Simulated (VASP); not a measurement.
A run of VASP 6.6.1:

INCAR

```
SYSTEM = Fe
  PREC = Accurate
  ENCUT = 600
  EDIFF = 1E-6
  ISMEAR = -1
  SIGMA = 0.05
  LREAL = .FALSE.
  LASPH = .TRUE.
  NELM = 200
  ALGO = Normal
  ISIF = 2
  LWAVE = .FALSE.
  LCHARG = .FALSE.
  ISPIN = 2
  MAGMOM = 2.4
  LORBIT = 11
  LMAXMIX = 4
  GGA = PS
  IVDW = 12
  NBANDS = 14
  GGA_COMPAT = .FALSE.
```

KPOINTS

```
Automatic mesh
0
G
  10 10 10
  0 0 0
```

Contents of POSCAR:

```
Fe
1.0
   -1.3865233457      1.3865233457      1.3865233457
    1.3865233457     -1.3865233457      1.3865233457
    1.3865233457      1.3865233457     -1.3865233457
Fe
1
Direct
    0.0000000000      0.0000000000      0.0000000000
```

Potentials or basis: VASP PAW PBE potentials, release 64 (Fe).

Launch:

```sh
$ cat potpaw_PBE.64/Fe/POTCAR > POTCAR
$ mpirun -np 1 vasp_std > vasp.out
```

Hardware: 1 thread of Intel Xeon 8481C, with other jobs on the host.

Q: Estimate the wall time of this run.

A: Run time: 20 s on 1 thread of Intel Xeon 8481C (shared host), peak memory 0.15 GiB. Counts: scf iterations 13, k points 47.
